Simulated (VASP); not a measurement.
# HfS2 in VASP: single point with LDA

Aim: the single point of HfS2 with LDA.

Program: VASP 6.6.1. These are calculated values, not measurements. Logs are shortened: lines on timing, memory, paths and dates and some standing lists are left out, and cuts for length are marked.

### 1 The cell of the first run

The cell holds a slab with vacuum, 3 atoms: a = 3.586 Å, b = 3.586 Å, c = 23.780 Å, α = 90.00°, β = 90.00°, γ = 120.00°.

### 2 Single point, LDA

The input, INCAR:

```
SYSTEM = HfS2
PREC     = Accurate       ! precision mode
ENCUT    = 400            ! plane-wave cutoff, eV
EDIFF    = 1E-6           ! SCF threshold, eV
ISMEAR   = 0              ! smearing method
SIGMA    = 0.04           ! smearing width, eV
LREAL    = .FALSE.        ! projectors in reciprocal space
LASPH    = .TRUE.         ! aspherical terms in the spheres
NELM     = 120            ! most SCF steps
ALGO     = Normal         ! electronic algorithm
ISIF     = 2              ! what is computed and relaxed
LWAVE    = .FALSE.        ! write WAVECAR
LCHARG   = .TRUE.         ! write CHGCAR
LDIPOL   = .TRUE.       
IDIPOL   = 3            
DIPOL    = 0.5 0.5 0.377
LELF     = .TRUE.         ! ELF
LVHAR    = .TRUE.       
LVACPOTAV= .TRUE.       
NBANDS   = 18             ! bands
GGA_COMPAT= .FALSE.      
NELMDL   = -8
```

The input, KPOINTS:

```
Automatic mesh
0
G
  12 12 1
  0 0 0
```

The input, POSCAR:

```
HfS2
1.0
    3.5855948459      0.0000000000      0.0000000000
   -1.7927974229      3.1052162243      0.0000000000
    0.0000000000      0.0000000000     23.7800000000
S Hf
2 1
Direct
    0.3333333333      0.6666666667      0.3166700697
    0.6666666667      0.3333333333      0.4368651670
    0.0000000000      0.0000000000      0.3767013920
```

Potentials or basis: VASP PAW LDA potentials, release 64 (S, Hf_pv).

Run with:

```
$ cat potpaw_LDA.64/S/POTCAR potpaw_LDA.64/Hf_pv/POTCAR > POTCAR
$ mpirun -np 1 vasp_std > vasp.out
```

OUTCAR:

```text
SYSTEM = HfS2
   PREC = Accurate
   ENCUT = 400
   EDIFF = 1E-6
   ISMEAR = 0
   LREAL = .FALSE.
   LASPH = .TRUE.
   NELM = 120
   ISIF = 2
   NELMDL = -8

 ion  position               nearest neighbor table
   1  0.333  0.667  0.317-   3 2.51   3 2.51   3 2.51
   2  0.667  0.333  0.437-   3 2.52   3 2.52   3 2.52
   3  0.000  0.000  0.377-   1 2.51   1 2.51   1 2.51   2 2.52   2 2.52   2 2.52

  LATTYP: Found a hexagonal cell.
 ALAT       =     3.5855948459
 C/A-ratio  =     6.6320934244

  Lattice vectors:

 A1 = (   3.5855948459,   0.0000000000,   0.0000000000)
 A2 = (  -1.7927974229,   3.1052162243,   0.0000000000)
 A3 = (   0.0000000000,   0.0000000000,  23.7800000000)

Analysis of symmetry for initial positions (statically):
=====================================================================
 Subroutine PRICEL returns:
 Original cell was already a primitive cell.

 Routine SETGRP: Setting up the symmetry group for a
 hexagonal supercell.

 Subroutine GETGRP returns: Found  6 space group operations
 (whereof  6 operations were pure point group operations)
 out of a pool of 24 trial point group operations.

The static configuration has the point symmetry C_3v.

Analysis of symmetry for dynamics (positions and initial velocities):
=====================================================================
 Subroutine PRICEL returns:
 Original cell was already a primitive cell.

 Routine SETGRP: Setting up the symmetry group for a
 hexagonal supercell.

 Subroutine GETGRP returns: Found  6 space group operations
 (whereof  6 operations were pure point group operations)
 out of a pool of 24 trial point group operations.

The dynamic configuration has the point symmetry C_3v.

 Subroutine INISYM returns: Found  6 space group operations
 (whereof  6 operations are pure point group operations),
 and found     1 'primitive' translations

----------------------------------------------------------------------------------------

                                     Primitive cell

  volume of cell :     264.7676

  direct lattice vectors                    reciprocal lattice vectors
     3.585594846  0.000000000  0.000000000     0.278893752  0.161019383  0.000000000
    -1.792797423  3.105216224  0.000000000     0.000000000  0.322038766  0.000000000
     0.000000000  0.000000000 23.780000000     0.000000000  0.000000000  0.042052145

  length of vectors
     3.585594846  3.585594846 23.780000000     0.322038766  0.322038766  0.042052145

  position of ions in fractional coordinates (direct lattice)
     0.333333333  0.666666667  0.316670070
     0.666666667  0.333333333  0.436865167
     0.000000000  0.000000000  0.376701392

  ion indices of the primitive-cell ions
   primitive index   ion index
                 1           1
                 2           2
                 3           3

----------------------------------------------------------------------------------------

 KPOINTS: Automatic mesh

Automatic generation of k-mesh.
 Grid dimensions read from file:
 generate k-points for:   12   12    1

 Generating k-lattice:

  Cartesian coordinates                     Fractional coordinates (reciprocal lattice)
     0.023241146  0.013418282  0.000000000     0.083333333  0.000000000  0.000000000
     0.000000000  0.026836564  0.000000000     0.000000000  0.083333333  0.000000000
     0.000000000  0.000000000  0.042052145     0.000000000  0.000000000  1.000000000

  Length of vectors
     0.026836564  0.026836564  0.042052145

  Shift w.r.t. Gamma in fractional coordinates (k-lattice)
     0.000000000  0.000000000  0.000000000

 Subroutine IBZKPT returns following result:
 ===========================================

 Found     19 irreducible k-points:

 Following reciprocal coordinates:
            Coordinates               Weight
  0.000000  0.000000  0.000000      1.000000
  0.083333  0.000000  0.000000      6.000000
  0.166667 -0.000000  0.000000      6.000000
  0.250000 -0.000000  0.000000      6.000000
  0.333333 -0.000000  0.000000      6.000000
  0.416667  0.000000  0.000000      6.000000
[... 11 lines left out ...]
  0.333333  0.250000  0.000000     12.000000
  0.333333  0.333333  0.000000      2.000000
   k-points           NKPTS =     19   k-points in BZ     NKDIM =     19   number of bands    NBANDS=     18
   number of dos      NEDOS =    301   number of ions     NIONS =      3
   total plane-waves  NPLWV =  92160
   dimension x,y,z NGX =    24 NGY =   24 NGZ =  160
   dimension x,y,z NGXF=    48 NGYF=   48 NGZF=  320
   ions per type =               2   1
   NGX,Y,Z   is equivalent  to a cutoff of  11.13, 11.13, 11.19 a.u.
   NGXF,Y,Z  is equivalent  to a cutoff of  22.26, 22.26, 22.37 a.u.
 SYSTEM =  HfS2
   PREC   = accura    normal or accurate (medium, high low for compatibility)
   ISTART =      0    job   : 0-new  1-cont  2-samecut
   ICHARG =      2    charge: 1-file 2-atom 10-const
   ISPIN  =      1    spin polarized calculation?
   LNONCOLLINEAR =      F non collinear calculations
   LSORBIT =      F    spin-orbit coupling
   LASPH  =      T    aspherical Exc in radial PAW
   ENCUT  =  400.0 eV  29.40 Ry    5.42 a.u.   5.85  5.85 38.78*2*pi/ulx,y,z
   NELM   =    120;   NELMIN=  2; NELMDL= -8     # of ELM steps
   EDIFF  = 0.1E-05   stopping-criterion for ELM
   LREAL  =      F    real-space projection
   EDIFFG = 0.1E-04   stopping-criterion for IOM
   NSW    =      0    number of steps for IOM
   IBRION =     -1    ionic relax: 0-MD 1-quasi-New 2-CG
   NFREE  =      0    steps in history (QN), initial steepest desc. (CG)
   ISIF   =      2    stress and relaxation
   ISYM   =      2    0-nonsym 1-usesym 2-fastsym
   POTIM  = 0.5000    time-step for ionic-motion
   TEBEG  =    0.0;   TEEND  =   0.0 temperature during run
   PSTRESS=    0.0 pullay stress
   NELECT =      22.0000    total number of electrons
   NUPDOWN=      -1.0000    fix difference up-down
   EMIN   =  10.00;   EMAX   =-10.00  energy-range for DOS
   EFERMI =   0.00;   METHOD = LEGACY
   ISMEAR =     0;   SIGMA  =   0.04  broadening in eV -4-tet -1-fermi 0-gaus
   EFERMI_NEDOS =   21; number of points for ismear=-14 and -15
   IALGO  =     38    algorithm
   IMIX   =      4    mixing-type and parameters
     AMIX     =   0.40;   BMIX     =  1.00
     AMIX_MAG =   1.60;   BMIX_MAG =  1.00
  volume/ion in A,a.u.               =      88.26       595.58
  Fermi-wavevector in a.u.,A,eV,Ry     =   0.714377  1.349977  6.943521  0.510334
  Thomas-Fermi vector in A             =   1.802261
   LORBIT       =      0    0 simple, 1 ext, 2 COOP (PROOUT), +10 PAW based schemes
   GGA     = CA    functional components
   LHFCALC =     F    Hartree Fock is set to
   AEXX    =    0.0000 exact exchange contribution
   IVDW    =     0    specifies the selected vdW correction
   LEPSILON=     F    determine dielectric tensor
   LRPA    =     F    only Hartree local field effects (RPA)
 non-spin polarized calculation
 Gauss-broadening in eV      SIGMA  =   0.04
  energy-cutoff  :      400.00
  volume of cell :      264.77
 maximum number of plane-waves:      4848
 NGX is ok and might be reduce to    24
   NGX = 11   NGY = 11   NGZ = 77

 dipolmoment           0.000000      0.000000     -0.000001 electrons x Angstroem

 number of electron      22.0000005 magnetization

 dipolmoment           0.000000      0.000000      0.000639 electrons x Angstroem

 Free energy of the ion-electron system (eV)
  ---------------------------------------------------
  ext. energy  EPLUGINS =         0.00000000
  ---------------------------------------------------
  free energy    TOTEN  =       -24.73727605 eV

  energy without entropy =      -24.73727605  energy(sigma->0) =      -24.73727605

 E-fermi :  -3.7768     XC(G=0):  -2.8830

 val. band max:       -4.0478323097   @ k =   0.0000   0.0000   0.0000
 cond. band min:      -2.9692340900   @ k =   0.5000  -0.0000   0.0000
 fundamental gap:      1.0785982197
 Fermi energy:        -3.7767900795

 k-point     1 :       0.0000    0.0000    0.0000
  band No.  band energies     occupation
      1     -34.4823      2.00000
      2     -34.3590      2.00000
      3     -34.3590      2.00000
      4     -17.0436      2.00000
      5     -15.5141      2.00000
      6      -8.3334      2.00000
[... 10 lines left out ...]
     17       1.7782      0.00000
     18       1.8944      0.00000

 k-point     2 :       0.0833    0.0000    0.0000
  band No.  band energies     occupation
      1     -34.4792      2.00000
      2     -34.3750      2.00000
      3     -34.3626      2.00000
      4     -16.9557      2.00000
      5     -15.5216      2.00000
      6      -8.2378      2.00000
[... 10 lines left out ...]
     17       1.7252      0.00000
     18       2.1314      0.00000

 k-point     3 :       0.1667   -0.0000    0.0000
  band No.  band energies     occupation
      1     -34.4708      2.00000
      2     -34.4182      2.00000
      3     -34.3723      2.00000
      4     -16.7085      2.00000
      5     -15.5409      2.00000
      6      -7.9805      2.00000
[... 10 lines left out ...]
     17       2.1546      0.00000
     18       2.5829      0.00000

 k-point     4 :       0.2500   -0.0000    0.0000
  band No.  band energies     occupation
      1     -34.4774      2.00000
      2     -34.4583      2.00000
      3     -34.3854      2.00000
      4     -16.3559      2.00000
      5     -15.5577      2.00000
      6      -7.8364      2.00000
[... 10 lines left out ...]
     17       2.7817      0.00000
     18       3.1061      0.00000

 k-point     5 :       0.3333   -0.0000    0.0000
  band No.  band energies     occupation
      1     -34.5344      2.00000
      2     -34.4471      2.00000
      3     -34.3985      2.00000
      4     -16.0168      2.00000
      5     -15.5210      2.00000
      6      -8.2633      2.00000
[... 10 lines left out ...]
     17       2.5749      0.00000
     18       3.5403      0.00000

 k-point     6 :       0.4167    0.0000    0.0000
  band No.  band energies     occupation
      1     -34.5760      2.00000
      2     -34.4386      2.00000
      3     -34.4081      2.00000
      4     -15.8642      2.00000
      5     -15.3607      2.00000
      6      -8.8205      2.00000
[... 202 lines left out ...]
 k-point    16 :       0.4167    0.1667    0.0000
  band No.  band energies     occupation
      1     -34.5710      2.00000
      2     -34.4487      2.00000
      3     -34.4329      2.00000
      4     -15.6952      2.00000
      5     -15.3183      2.00000
      6      -8.7052      2.00000
[... 10 lines left out ...]
     17       3.3198      0.00000
     18       3.7338      0.00000

 k-point    17 :       0.2500    0.2500    0.0000
  band No.  band energies     occupation
      1     -34.5466      2.00000
      2     -34.4577      2.00000
      3     -34.4352      2.00000
      4     -15.5726      2.00000
      5     -15.5564      2.00000
      6      -8.2098      2.00000
[... 10 lines left out ...]
     17       3.8837      0.00000
     18       3.9880      0.00000

 k-point    18 :       0.3333    0.2500    0.0000
  band No.  band energies     occupation
      1     -34.5484      2.00000
      2     -34.4812      2.00000
      3     -34.4315      2.00000
      4     -15.5601      2.00000
      5     -15.4044      2.00000
      6      -8.3055      2.00000
[... 10 lines left out ...]
     17       3.8940      0.00000
     18       4.2128      0.00000

 k-point    19 :       0.3333    0.3333    0.0000
  band No.  band energies     occupation
      1     -34.5197      2.00000
      2     -34.5194      2.00000
      3     -34.4300      2.00000
      4     -15.4593      2.00000
      5     -15.4474      2.00000
      6      -7.9580      2.00000
[... 10 lines left out ...]
     17       3.9840      0.00000
     18       4.9588      0.00000

------------------------ aborting loop because EDIFF is reached ----------------------------------------

 vacuum level on the upper side and lower side of the slab       (xc-potential included)        -0.125        -0.134

  FORCE on cell =-STRESS in cart. coord.  units (eV):
  Direction    XX          YY          ZZ          XY          YZ          ZX
  --------------------------------------------------------------------------------------
  -------------------------------------------------------------------------------------
  Total       -0.5438732     -0.5438732     -0.1556526     -0.0000000      0.0000000     -0.0000000
  in kB       -3.2911171     -3.2911171     -0.9418941     -0.0000000      0.0000000     -0.0000000
  external PRESSURE =      -2.5080428 kB  Pullay stress =       0.0000000 kB

 VOLUME and BASIS-vectors are now :
 -----------------------------------------------------------------------------
  energy-cutoff  :      400.00
  volume of cell :      264.77
      direct lattice vectors                 reciprocal lattice vectors
     3.585594846  0.000000000  0.000000000     0.278893752  0.161019383  0.000000000
    -1.792797423  3.105216224  0.000000000     0.000000000  0.322038766  0.000000000
     0.000000000  0.000000000 23.780000000     0.000000000  0.000000000  0.042052145

 POSITION                                       TOTAL-FORCE (eV/Angst)
 -----------------------------------------------------------------------------------
     -0.00000      2.07014      7.53041         0.000000     -0.000000      0.031515
      1.79280      1.03507     10.38865        -0.000000     -0.000000     -0.059492
      0.00000      0.00000      8.95796        -0.000000      0.000000      0.027976
 -----------------------------------------------------------------------------------
    total drift:                                0.000000     -0.000000     -0.000152

  FREE ENERGIE OF THE ION-ELECTRON SYSTEM (eV)
  ---------------------------------------------------
  free  energy   TOTEN  =       -24.7372760458 eV

  energy  without entropy=      -24.7372760458  energy(sigma->0) =      -24.73727605

 vacuum level on the upper side and lower side of the slab         2.415         2.404
```

It took 2.4 min on 1 thread of AMD EPYC 7R13, shared host; peak memory 0.25 GiB.

Results:

* Free energy: -24.7373 eV
* Largest force: 0.059 eV/Å
* Band gap on the k mesh: 1.08 eV (least direct gap 1.89 eV)
* Ionisation potential of the upper face: 6.46 eV

Forces in eV/Å, atoms in the order of the input:
```
S    0.000  0.000  0.032
S    0.000  0.000 -0.059
Hf   0.000  0.000  0.028
```

Levels at points of the mesh, in eV from the valence-band top:
```csv
k point,band 7,band 8,band 9,band 10,band 11,band 12,band 13,band 14,band 15,band 16
"(0.00, 0.00, 0.00)",-2.78,-2.78,-1.01,0.00,0.00,1.89,1.89,2.69,5.34,5.83
"(0.50, 0.00, 0.00)",-3.15,-2.56,-2.46,-1.36,-1.08,1.08,4.08,4.17,6.17,6.37
```

Caveat: spin-orbit coupling is left out, which moves the levels of the heavy elements.
